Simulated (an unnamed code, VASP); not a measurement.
## Two plane-wave programs on ZnS

```
Zn S
1.0
     3.81100    0.00000    0.00000
    -1.90550    3.30042    0.00000
     0.00000    0.00000    6.23400
Zn S
2 2
Direct
  0.33333 0.66667 0.00000
  0.66667 0.33333 0.50000
  0.23189 0.62122 0.38500
  0.66667 0.33333 0.88500
```

Alike in both runs: task single point; functional r2SCAN; k mesh 6 × 6 × 4; occupations gaussian, width 0.05 eV; no spin polarisation.

|  | VASP | unnamed code |
| --- | --- | --- |
| version | VASP 6.6.1 | unnamed code |
| potentials or method | VASP PAW PBE potentials, release 64 (Zn, S) | scalar-relativistic, plane waves, PAW |
| plane-wave cutoff (eV) | 520 | 500 |
| valence electrons in the cell | 36 | 36 |

|  | VASP | unnamed code | unnamed code less VASP |
| --- | --- | --- | --- |
| gap on the k mesh at the Fermi level (eV) | 2.70 | 2.70 | -0.008 |
| least direct gap on the mesh (eV) | 2.70 | 2.70 | -0.008 |
| pressure (GPa) | 3.4 | 3.3 | -0.13 |
| traceless stress, the component that is largest in VASP (GPa) | 6.49 | 6.40 | -0.089 |
| rms of the force components (eV/Å) | 1.826 | 1.804 | -0.0215 |

VASP's potentials were made for PBE, not for r2SCAN. Atom by atom the forces differ by 0.022 eV/Å (rms over components). With one functional, cell and mesh, what is left measures potentials, basis and numerics.

Cost of the runs:

|  | VASP | unnamed code |
| --- | --- | --- |
| wall time | not given | 40 s |
| run on | 1 core | 1 thread |
| processor | Intel Xeon Platinum 8488C (Sapphire Rapids) | Arm Neoverse V2 |
| launch command | `mpirun -np 1 vasp_std > vasp.out` | `dft run input.yaml --threads 1 --pin off --max-ram 2560MiB --backend cpu --events-out ev --progress --plain --runs-dir out` |

Each time is that of a single run on a host shared with other jobs, which can slow it. A run may also have computed things that aren't shown. The unnamed code was a development build.
